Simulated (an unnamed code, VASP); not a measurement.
## SrHf2O5: VASP beside the unnamed code

```
CELL_PARAMETERS angstrom
0.00032 -0.00614 4.08487
-4.12492 0.00063 -0.00028
2.06376 -6.66810 0.01034
ATOMIC_POSITIONS crystal
Sr 0.99996 0.03808 0.99998
Hf 0.49880 0.65328 0.30951
Hf 0.50120 0.34385 0.69051
O 0.99929 0.65710 0.26023
O 0.49982 0.18191 0.36311
O 0.50021 0.81888 0.63687
O 0.00073 0.39713 0.73980
O 0.50000 0.40978 0.99998
```

Change from the starting cell: cell x1, atoms moved at random (sigma 0.15 Å) and cell strained at random (1.5 %), then relaxed without symmetry.

Alike in both runs: functional PBE; k mesh 4 × 4 × 4; occupations gaussian, width 0.1 eV; no spin polarisation.

The unnamed code relaxed the structure, and its values are those at the end. VASP's run is a single point on that final structure, the one shown.

|  | VASP | unnamed code |
| --- | --- | --- |
| version | VASP 6.6.1 | unnamed code |
| potentials or method | VASP PAW PBE potentials, release 64 (Sr_sv, Hf_pv, O), cutoff 520 eV | scalar-relativistic, plane waves, PAW |
| valence electrons in the cell | 60 | 92 |

```csv
,VASP,unnamed code,unnamed code less VASP
gap on the k mesh at the Fermi level (eV),3.67,3.71,+0.049
least direct gap on the mesh (eV),4.09,4.09,-0.005
pressure (GPa),-1.7,0.0,+1.67
rms of the force components (eV/Å),0.035,0.001,-0.0343
```

VASP's potentials hold 60 valence electrons a cell and the unnamed code's 92, so a difference there can come from the potentials and not from the codes.

Neither program's run includes spin-orbit coupling.

Run times:

|  | VASP | unnamed code |
| --- | --- | --- |
| wall time | not given | 69 s |
| run on | 1 core | 1 thread |
| processor | Intel Xeon 6975P-C (Granite Rapids) | AMD EPYC 9R45 (Zen 5) |
| launch command | `mpirun -np 1 vasp_std > vasp.out` | `dft run input.yaml --threads 1 --pin off --max-ram 2560MiB --backend cpu --events-out ev --progress --plain --runs-dir out` |

Each run was timed once on a host shared with other jobs, which can slow it. The unnamed code's time covers its whole relaxation, of 8 steps. The unnamed code was a development build.
